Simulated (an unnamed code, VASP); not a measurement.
# Two plane-wave programs on RuIF

```
Ru F I
1.0
     3.63677    0.00000    0.00000
    -1.81839    3.14954    0.00000
     0.00000    0.00000   30.00730
Ru F I
1 1 1
Direct
  0.33333 0.66667 0.30020
  0.66667 0.33333 0.34445
  0.66667 0.33333 0.25513
```

Alike in both runs: task single point; functional r2SCAN; k mesh 12 × 12 × 1; no spin polarisation.

```csv
,VASP,unnamed code
version,VASP 6.6.1,unnamed code
potentials or method,"VASP PAW PBE potentials, release 64 (Ru_pv, F, I)","plane waves, PAW"
plane-wave cutoff (eV),520,500
occupations,"gaussian, width 0.01 eV",fixed
valence electrons in the cell,28,40
```

VASP gave:

```
gap on the k mesh at the Fermi level (eV) : 1.10
rms of the force components (eV/Å)        : 0.018
```

Problem. Which values does the unnamed code return?

Solution. gap on the k mesh at the Fermi level (eV): 1.10; rms of the force components (eV/Å): 0.000.

VASP's potentials were made for PBE, not for r2SCAN. Atom by atom the forces differ by 0.018 eV/Å (rms over components). VASP's potentials hold 28 valence electrons a cell and the unnamed code's 40, so a difference there can come from the potentials and not from the codes.

Spin-orbit coupling is off throughout.

How long it took:

|  | VASP | unnamed code |
| --- | --- | --- |
| wall time | not given | 27 s |
| run on | 1 core | 2 threads |
| processor | Intel Xeon 6975P-C (Granite Rapids) | Arm Neoverse V1 |
| launch command | `mpirun -np 1 vasp_std > vasp.out` | `dft run input.yaml --threads 2 --pin off --max-ram 2764MiB --backend cpu --events-out ev --progress --plain --runs-dir out` |

Each run was timed once on a host shared with other jobs, which can slow it. A run may also have computed things that aren't shown. The unnamed code was a development build. These times show the scale of the cost.
